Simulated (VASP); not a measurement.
# Mo: single point with PBEsol

The system is Mo.

```
Mo
1.0
    -1.56472    1.56472    1.56472
     1.56472   -1.56472    1.56472
     1.56472    1.56472   -1.56472
Mo
1
Direct
  0.00000 0.00000 0.00000
```

```yaml
Program: VASP 6.6.1
Task: single point
Functional: PBEsol
Potentials_or_basis: VASP PAW PBE potentials, release 64 (Mo_sv)
Cutoff: 500 eV
k_mesh: 18 × 18 × 18
Occupations: gaussian, width 0.1 eV
Spin: no spin polarisation
```

The pressure is 0.5 GPa. The band gap on the k mesh is zero (bands 7 and 8 overlap by 5.53 eV).

Levels at points of the mesh, in eV from the Fermi level:
```csv
k point,band 5,band 6,band 7,band 8,band 9,band 10
"(0.00, 0.00, 0.00)",-7.37,-1.42,-1.42,-1.42,1.66,1.66
"(0.50, 0.00, 0.00)",-5.49,-3.53,1.66,1.71,2.36,4.90
"(0.50, 0.50, 0.50)",-5.64,-5.64,4.11,4.11,4.11,9.16
```

Run time: 22 s on 1 thread of Intel(R) Xeon(R) Processor (Emerald Rapids), with other jobs on the host, peak memory 0.15 GiB.

Caveat: the PAW data sets were made with another functional, which shifts forces and pressure a little.
